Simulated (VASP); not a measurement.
# TePdSe in VASP: a series of runs, part 2 of 2

VASP 6.6.1. Earlier steps stand in the parts before.

## 4. Single point, PBEsol

The input, INCAR:

```
SYSTEM = TePdSe
ALGO = Normal
DIPOL = 0.5 0.5 0.296
EDIFF = 1E-6
ENCUT = 400
GGA = PS
GGA_COMPAT = .FALSE.
IDIPOL = 3
ISIF = 2
ISMEAR = 0
ISYM = 0
LASPH = .TRUE.
LCHARG = .TRUE.
LDIPOL = .TRUE.
LELF = .TRUE.
LREAL = .FALSE.
LVACPOTAV = .TRUE.
LVHAR = .TRUE.
LWAVE = .FALSE.
NBANDS = 18
NELM = 120
NELMDL = -8
PREC = Accurate
SIGMA = 0.01
```

The input, KPOINTS:

```
Automatic mesh
0
Gamma
  6 6 1
  0.5 0.5 0.5
```

The input, POSCAR:

```
TePdSe
1.0
    3.8429870196      0.0000000000      0.0000000000
   -1.9214935098      3.3281243854      0.0000000000
    0.0000000000      0.0000000000     30.3684122128
Pd Se Te
1 1 1
Direct
    0.0000000000      0.0000000000      0.2978295464
    0.3333333333      0.6666666667      0.3402734781
    0.6666666667      0.3333333333      0.2509786902
```

Potentials or basis: VASP PAW PBE potentials, release 64 (Pd, Se, Te).

Run with:

```
> cat potpaw_PBE.64/Pd/POTCAR potpaw_PBE.64/Se/POTCAR potpaw_PBE.64/Te/POTCAR > POTCAR
> mpirun -np 1 vasp_std > vasp.out
```

OUTCAR:

```text
SYSTEM = TePdSe
   EDIFF = 1E-6
   ENCUT = 400
   GGA = PS
   ISIF = 2
   ISMEAR = 0
   ISYM = 0
   LASPH = .TRUE.
   LREAL = .FALSE.
   NELM = 120
   NELMDL = -8
   PREC = Accurate

 ion  position               nearest neighbor table
   1  0.000  0.000  0.298-   2 2.57   2 2.57   2 2.57   3 2.64   3 2.64   3 2.64
   2  0.333  0.667  0.340-   1 2.57   1 2.57   1 2.57
   3  0.667  0.333  0.251-   1 2.64   1 2.64   1 2.64

IMPORTANT INFORMATION: All symmetrisations will be switched off!
NOSYMM: (Re-)initialisation of all symmetry stuff for point group C_1.

----------------------------------------------------------------------------------------

                                     Primitive cell

  volume of cell :     388.4101

  direct lattice vectors                    reciprocal lattice vectors
     3.842987020  0.000000000  0.000000000     0.260214254  0.150234770  0.000000000
    -1.921493510  3.328124385  0.000000000     0.000000000  0.300469539  0.000000000
     0.000000000  0.000000000 30.368412213     0.000000000  0.000000000  0.032928952

  length of vectors
     3.842987020  3.842987020 30.368412213     0.300469539  0.300469539  0.032928952

  position of ions in fractional coordinates (direct lattice)
     0.000000000  0.000000000  0.297829546
     0.333333333  0.666666667  0.340273478
     0.666666667  0.333333333  0.250978690

  ion indices of the primitive-cell ions
   primitive index   ion index
                 1           1
                 2           2
                 3           3

----------------------------------------------------------------------------------------

 KPOINTS: Automatic mesh

Automatic generation of k-mesh.
 Grid dimensions read from file:
 generate k-points for:    6    6    1

 Generating k-lattice:

  Cartesian coordinates                     Fractional coordinates (reciprocal lattice)
     0.043369042  0.025039128  0.000000000     0.166666667  0.000000000  0.000000000
     0.000000000  0.050078257  0.000000000     0.000000000  0.166666667  0.000000000
     0.000000000  0.000000000  0.032928952     0.000000000  0.000000000  1.000000000

  Length of vectors
     0.050078257  0.050078257  0.032928952

  Shift w.r.t. Gamma in fractional coordinates (k-lattice)
     0.500000000  0.500000000  0.500000000

 Subroutine IBZKPT returns following result:
 ===========================================

 Found     54 irreducible k-points:

 Following reciprocal coordinates:
            Coordinates               Weight
  0.083333  0.083333  0.500000      2.000000
 -0.083333  0.166667  0.500000      2.000000
 -0.166667  0.083333  0.500000      2.000000
  0.250000  0.083333  0.500000      2.000000
 -0.083333  0.333333  0.500000      2.000000
 -0.333333  0.250000  0.500000      2.000000
[... 16 lines left out ...]
 -0.083333 -0.166667  0.500000      2.000000
  0.166667 -0.250000  0.500000      2.000000
 [... further k-points ...]
   k-points           NKPTS =     54   k-points in BZ     NKDIM =     54   number of bands    NBANDS=     18
   number of dos      NEDOS =    301   number of ions     NIONS =      3
   total plane-waves  NPLWV = 156800
   dimension x,y,z NGX =    28 NGY =   28 NGZ =  200
   dimension x,y,z NGXF=    56 NGYF=   56 NGZF=  400
   ions per type =               1   1   1
   NGX,Y,Z   is equivalent  to a cutoff of  12.11, 12.11, 10.95 a.u.
   NGXF,Y,Z  is equivalent  to a cutoff of  24.23, 24.23, 21.90 a.u.
 SYSTEM =  TePdSe
   PREC   = accura    normal or accurate (medium, high low for compatibility)
   ISTART =      0    job   : 0-new  1-cont  2-samecut
   ICHARG =      2    charge: 1-file 2-atom 10-const
   ISPIN  =      1    spin polarized calculation?
   LNONCOLLINEAR =      F non collinear calculations
   LSORBIT =      F    spin-orbit coupling
   LASPH  =      T    aspherical Exc in radial PAW
   ENCUT  =  400.0 eV  29.40 Ry    5.42 a.u.   6.27  6.27 49.52*2*pi/ulx,y,z
   NELM   =    120;   NELMIN=  2; NELMDL= -8     # of ELM steps
   EDIFF  = 0.1E-05   stopping-criterion for ELM
   LREAL  =      F    real-space projection
   EDIFFG = 0.1E-04   stopping-criterion for IOM
   NSW    =      0    number of steps for IOM
   IBRION =     -1    ionic relax: 0-MD 1-quasi-New 2-CG
   NFREE  =      0    steps in history (QN), initial steepest desc. (CG)
   ISIF   =      2    stress and relaxation
   ISYM   =      0    0-nonsym 1-usesym 2-fastsym
   POTIM  = 0.5000    time-step for ionic-motion
   TEBEG  =    0.0;   TEEND  =   0.0 temperature during run
   PSTRESS=    0.0 pullay stress
   NELECT =      22.0000    total number of electrons
   NUPDOWN=      -1.0000    fix difference up-down
   EMIN   =  10.00;   EMAX   =-10.00  energy-range for DOS
   EFERMI =   0.00;   METHOD = LEGACY
   ISMEAR =     0;   SIGMA  =   0.01  broadening in eV -4-tet -1-fermi 0-gaus
   EFERMI_NEDOS =   21; number of points for ismear=-14 and -15
   IALGO  =     38    algorithm
   IMIX   =      4    mixing-type and parameters
     AMIX     =   0.40;   BMIX     =  1.00
     AMIX_MAG =   1.60;   BMIX_MAG =  1.00
  volume/ion in A,a.u.               =     129.47       873.71
  Fermi-wavevector in a.u.,A,eV,Ry     =   0.628713  1.188095  5.378106  0.395280
  Thomas-Fermi vector in A             =   1.690752
   LORBIT       =      0    0 simple, 1 ext, 2 COOP (PROOUT), +10 PAW based schemes
   GGA     = PS    functional components
   LHFCALC =     F    Hartree Fock is set to
   AEXX    =    0.0000 exact exchange contribution
   IVDW    =     0    specifies the selected vdW correction
   LEPSILON=     F    determine dielectric tensor
   LRPA    =     F    only Hartree local field effects (RPA)
 non-spin polarized calculation
 Gauss-broadening in eV      SIGMA  =   0.01
  energy-cutoff  :      400.00
  volume of cell :      388.41
 maximum number of plane-waves:      7088
 NGX is ok and might be reduce to    28
   NGX = 13   NGY = 13   NGZ = 99

 number of electron      21.9999990 magnetization

 dipolmoment           0.000000      0.000000      0.054001 electrons x Angstroem

 Free energy of the ion-electron system (eV)
  ---------------------------------------------------
  ext. energy  EPLUGINS =         0.00000000
  ---------------------------------------------------
  free energy    TOTEN  =       -13.95631320 eV

  energy without entropy =      -13.95631320  energy(sigma->0) =      -13.95631320

 E-fermi :  -2.9887     XC(G=0):  -2.2839

 val. band max:       -3.0752437093   @ k =   0.0000  -0.0833   0.5000
 cond. band min:      -2.5904649782   @ k =   0.2500   0.2500   0.5000
 fundamental gap:      0.4847787312
 Fermi energy:        -2.9887000637

 k-point     1 :       0.0833    0.0833    0.5000
  band No.  band energies     occupation
      1     -16.2872      2.00000
      2     -14.5549      2.00000
      3      -8.0737      2.00000
      4      -7.9004      2.00000
      5      -7.8198      2.00000
      6      -6.5179      2.00000
[... 10 lines left out ...]
     17       2.6136      0.00000
     18       2.9149      0.00000

 k-point     2 :      -0.0833    0.1667    0.5000
  band No.  band energies     occupation
      1     -16.2872      2.00000
      2     -14.5549      2.00000
      3      -8.0737      2.00000
      4      -7.9004      2.00000
      5      -7.8198      2.00000
      6      -6.5179      2.00000
[... 10 lines left out ...]
     17       2.6136      0.00000
     18       2.9149      0.00000

 k-point     3 :      -0.1667    0.0833    0.5000
  band No.  band energies     occupation
      1     -16.2872      2.00000
      2     -14.5549      2.00000
      3      -8.0737      2.00000
      4      -7.9004      2.00000
      5      -7.8198      2.00000
      6      -6.5179      2.00000
[... 412 lines left out ...]
 k-point    23 :      -0.0833   -0.1667    0.5000
  band No.  band energies     occupation
      1     -16.0894      2.00000
      2     -14.4791      2.00000
      3      -8.0856      2.00000
      4      -7.8098      2.00000
      5      -7.6066      2.00000
      6      -6.7726      2.00000
[... 10 lines left out ...]
     17       2.8811      0.00000
     18       3.0961      0.00000

 k-point    24 :       0.1667   -0.2500    0.5000
  band No.  band energies     occupation
      1     -16.0894      2.00000
      2     -14.4791      2.00000
      3      -8.0856      2.00000
      4      -7.8098      2.00000
      5      -7.6066      2.00000
      6      -6.7726      2.00000
[... 10 lines left out ...]
     17       2.8811      0.00000
     18       3.0961      0.00000

 [... further k-points ...]

------------------------ aborting loop because EDIFF is reached ----------------------------------------

  FORCE on cell =-STRESS in cart. coord.  units (eV):
  Direction    XX          YY          ZZ          XY          YZ          ZX
  --------------------------------------------------------------------------------------
  -------------------------------------------------------------------------------------
  Total       -1.0426559     -1.0426551     -0.9393918      0.0000006     -0.0000001      0.0000002
  in kB       -4.3009166     -4.3009136     -3.8749563      0.0000025     -0.0000005      0.0000008
  external PRESSURE =      -4.1589288 kB  Pullay stress =       0.0000000 kB

 VOLUME and BASIS-vectors are now :
 -----------------------------------------------------------------------------
  energy-cutoff  :      400.00
  volume of cell :      388.41
      direct lattice vectors                 reciprocal lattice vectors
     3.842987020  0.000000000  0.000000000     0.260214254  0.150234770  0.000000000
    -1.921493510  3.328124385  0.000000000     0.000000000  0.300469539  0.000000000
     0.000000000  0.000000000 30.368412213     0.000000000  0.000000000  0.032928952

 POSITION                                       TOTAL-FORCE (eV/Angst)
 -----------------------------------------------------------------------------------
      0.00000      0.00000      9.04461        -0.000000      0.000000      0.045263
     -0.00000      2.21875     10.33357         0.000000     -0.000000     -0.349339
      1.92149      1.10937      7.62182        -0.000000      0.000000      0.304075
 -----------------------------------------------------------------------------------
    total drift:                                0.000000     -0.000000      0.000623

  FREE ENERGIE OF THE ION-ELECTRON SYSTEM (eV)
  ---------------------------------------------------
  free  energy   TOTEN  =       -13.9563131980 eV

  energy  without entropy=      -13.9563131980  energy(sigma->0) =      -13.95631320

 vacuum level on the upper side and lower side of the slab         2.413         1.649
```

OSZICAR:

```text
N       E                     dE             d eps       ncg     rms          rms(c)
DAV:   1     0.152163774308E+03    0.15216E+03   -0.57958E+03  1944   0.684E+02
DAV:   2     0.132253548952E+01   -0.15084E+03   -0.14148E+03  2898   0.144E+02
DAV:   3    -0.143067904591E+02   -0.15629E+02   -0.15479E+02  2238   0.577E+01
[... 19 lines left out ...]
DAV:  23    -0.139563069059E+02   -0.59213E-05   -0.10731E-07  2010   0.134E-03    0.581E-04
DAV:  24    -0.139563105995E+02   -0.36936E-05   -0.67560E-08  1966   0.120E-03    0.235E-04
DAV:  25    -0.139563116267E+02   -0.10272E-05   -0.23629E-08  1986   0.407E-04    0.224E-04
DAV:  26    -0.139563127518E+02   -0.11251E-05   -0.15116E-08  1860   0.335E-04    0.658E-05
DAV:  27    -0.139563131980E+02   -0.44613E-06   -0.34596E-09  2010   0.163E-04
   1 F= -.13956313E+02 E0= -.13956313E+02  d E =-.929689E-36
```

stdout:

```text
POSCAR found type information on POSCAR PdSeTe
 POSCAR found :  3 types and       3 ions
 scaLAPACK will be used
 -----------------------------------------------------------------------------
|                                                                             |
[... 23 lines left out ...]
|     field-free region was found. Please increase the size of  your cell     |
|     in the dimension of the dipole correction to obtain accurate            |
|     workfunction values.                                                    |
|                                                                             |
 -----------------------------------------------------------------------------
```

Run time: 10 min. Hardware: 1 thread of AMD EPYC 7R43 (Zen 3), shared host; peak memory 0.55 GiB.

What came out:

- Free energy: -13.9563 eV
- Largest force: 0.349 eV/Å
- Band gap on the k mesh: 0.48 eV (least direct gap 0.95 eV)

Forces in eV/Å, atoms in the order of the input:
```
Pd   0.000  0.000  0.045
Se   0.000  0.000 -0.349
Te   0.000  0.000  0.304
```

Levels at points of the mesh, in eV from the valence-band top:
| k point | band 8 | band 9 | band 10 | band 11 | band 12 | band 13 | band 14 | band 15 |
| --- | --- | --- | --- | --- | --- | --- | --- | --- |
| (0.08, 0.08, 0.50) | -2.05 | -0.64 | -0.37 | -0.19 | 1.15 | 1.72 | 4.45 | 5.17 |

Caveat: semilocal functionals underestimate gaps, and a narrow one can read as zero; the PAW data sets were made with another functional, which shifts forces and pressure a little; spin-orbit coupling is left out, which moves the levels of the heavy elements.

## 5. Single point, HSE06

POSCAR is that of step 4.

The input, INCAR.step1:

```
SYSTEM = TePdSe
ALGO     = Normal         ! electronic algorithm
DIPOL    = 0.5 0.5 0.296
EDIFF    = 1E-5           ! SCF threshold, eV
ENCUT    = 400            ! plane-wave cutoff, eV
GGA      = PE             ! functional
GGA_COMPAT= .False.      
IDIPOL   = 3            
ISIF     = 2              ! what is computed and relaxed
ISMEAR   = 0              ! smearing method
LASPH    = .True.         ! aspherical terms in the spheres
LDIPOL   = .True.       
LREAL    = .False.        ! projectors in reciprocal space
LWAVE    = .True.         ! write WAVECAR
NBANDS   = 18             ! bands
NELM     = 120            ! most SCF steps
NELMDL   = -8           
PREC     = Accurate       ! precision mode
SIGMA    = 0.01           ! smearing width, eV
```

The input, INCAR.step2:

```
SYSTEM = TePdSe
ALGO     = Normal         ! electronic algorithm
DIPOL    = 0.5 0.5 0.296
EDIFF    = 1E-6           ! SCF threshold, eV
ENCUT    = 400            ! plane-wave cutoff, eV
GGA      = PE             ! functional
GGA_COMPAT= .False.      
HFSCREEN = 0.2079         ! screening, 1/A
IDIPOL   = 3            
ISIF     = 2              ! what is computed and relaxed
ISMEAR   = 0              ! smearing method
ISTART   = 1            
LASPH    = .True.         ! aspherical terms in the spheres
LCHARG   = .True.         ! write CHGCAR
LDIPOL   = .True.       
LELF     = .True.         ! ELF
LHFCALC  = .True.         ! exact exchange
LREAL    = .False.        ! projectors in reciprocal space
LVACPOTAV= .True.       
LVHAR    = .True.       
LWAVE    = .False.        ! write WAVECAR
NBANDS   = 18             ! bands
NELM     = 120            ! most SCF steps
PREC     = Accurate       ! precision mode
PRECFOCK = Normal       
SIGMA    = 0.01           ! smearing width, eV
```

The input, KPOINTS:

```
k-points
0
Gamma
  4 4 1
  0 0 0
```

Run with:

```
> cat potpaw_PBE.64/Pd/POTCAR potpaw_PBE.64/Se/POTCAR potpaw_PBE.64/Te/POTCAR > POTCAR
> cp INCAR.step1 INCAR
> mpirun -np 1 vasp_std > vasp.out
> cp INCAR.step2 INCAR
> mpirun -np 1 vasp_std > vasp.out
```

It took 5.7 min on 1 thread of AMD EPYC 7R43 (Zen 3), shared host; peak memory 0.5 GiB.

It converged, with:

| Item | Value |
| --- | --- |
| Free energy | -15.1847 eV |
| Largest force | 0.281 eV/Å |
| Band gap on the k mesh | 0.82 eV (least direct gap 1.40 eV) |
| Ionisation potential of the upper face | 5.62 eV |

Forces on the atoms (eV/Å):
```
Pd   0.000  0.000 -0.008
Se   0.000  0.000 -0.273
Te   0.000  0.000  0.281
```

Levels at points of the mesh, in eV from the valence-band top:
| k point | band 8 | band 9 | band 10 | band 11 | band 12 | band 13 | band 14 | band 15 |
| --- | --- | --- | --- | --- | --- | --- | --- | --- |
| (0.00, 0.00, 0.00) | -2.46 | -0.70 | 0.00 | 0.00 | 2.46 | 2.46 | 4.25 | 4.92 |
| (0.50, 0.00, 0.00) | -3.84 | -3.16 | -2.14 | -1.78 | 1.75 | 2.18 | 4.93 | 6.10 |

Caveat: the k points lie up to 0.47 Å⁻¹ apart; the PAW data sets were made with another functional, which shifts forces and pressure a little; spin-orbit coupling is left out, which moves the levels of the heavy elements.

## 6. Overview

| level | k mesh | cutoff (eV) | smearing | grid for exact exchange (PRECFOCK) | share of exact exchange | screening parameter | gap on the mesh (eV) | largest force (eV/Å) |
| --- | --- | --- | --- | --- | --- | --- | --- | --- |
| PBEsol | 6 × 6 × 1 | 400 | fermi-dirac 0.2 eV | - | - | - | 0.45 | 0.34 |
| r2SCAN | 6 × 6 × 1 | 440 | gaussian 0.01 eV | - | - | - | 0.56 | 0.02 |
| PBEsol | 6 × 6 × 1, shifted | 400 | gaussian 0.01 eV | - | - | - | 0.48 | 0.35 |
| HSE06 | 4 × 4 × 1 | 400 | gaussian 0.01 eV | Normal | 0.25 | 0.2079 1/Å | 0.82 | 0.28 |

Alike in all rows: task single point; potentials or basis VASP PAW PBE potentials, release 64 (Pd, Se, Te); no spin polarisation; cell as given.

Caveats: some runs use coarse meshes; the PAW data sets were made with another functional, which shifts forces and pressure a little; spin-orbit coupling is left out, which moves the levels of the heavy elements; semilocal functionals underestimate gaps, and a narrow one can read as zero (at least some runs).

Total energies depend on the potentials used, so only differences within one code and one set of settings carry meaning.
